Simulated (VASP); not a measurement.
# Re: single point with PBE

Crystal: Re.

```
Re
1.0
     2.72860    0.00000    0.00000
    -1.36430    2.36304    0.00000
     0.00000    0.00000    4.12550
Re
2
Direct
  0.33333 0.66667 0.25000
  0.66667 0.33333 0.75000
```

```yaml
Program: VASP 6.6.1
Task: single point
Functional: PBE
Potentials_or_basis: VASP PAW PBE potentials, release 64 (Re)
Cutoff: 520 eV
k_mesh: 18 × 18 × 10
Occupations: gaussian, width 0.15 eV
Spin: no spin polarisation
Dipole_correction: no
Further_INCAR_settings: ALGO = Fast; EDIFF = 1e-06; NBANDS = 14
```

```json
{"Pressure": "57.8 GPa", "Band gap on the k mesh": "zero (bands 7 and 8 overlap by 4.03 eV)"}
```

Stress tensor (GPa, compression positive):
```
44.96  0.00  0.00
 0.00 44.96  0.00
 0.00  0.00 83.52
```

Levels at points of the mesh, in eV from the Fermi level:
```tsv
k point	band 5	band 6	band 7	band 8	band 9	band 10
(0.00, 0.00, 0.00)	-0.90	-0.78	-0.78	-0.46	-0.46	1.78
(0.50, 0.00, 0.00)	-1.97	-0.86	-0.06	3.98	4.85	5.62
(0.00, 0.00, 0.50)	-2.35	-2.35	-2.18	-2.18	3.09	3.09
(0.50, 0.00, 0.50)	0.13	0.13	1.18	1.18	4.51	4.51
```

Wall time 55 s on 1 thread of Intel Xeon 8481C, with other jobs on the host, peak memory 0.19 GiB.

Caveat: the stress differs along the axes, from 45 to 84 GPa; spin-orbit coupling is left out, which moves the levels of the heavy elements.
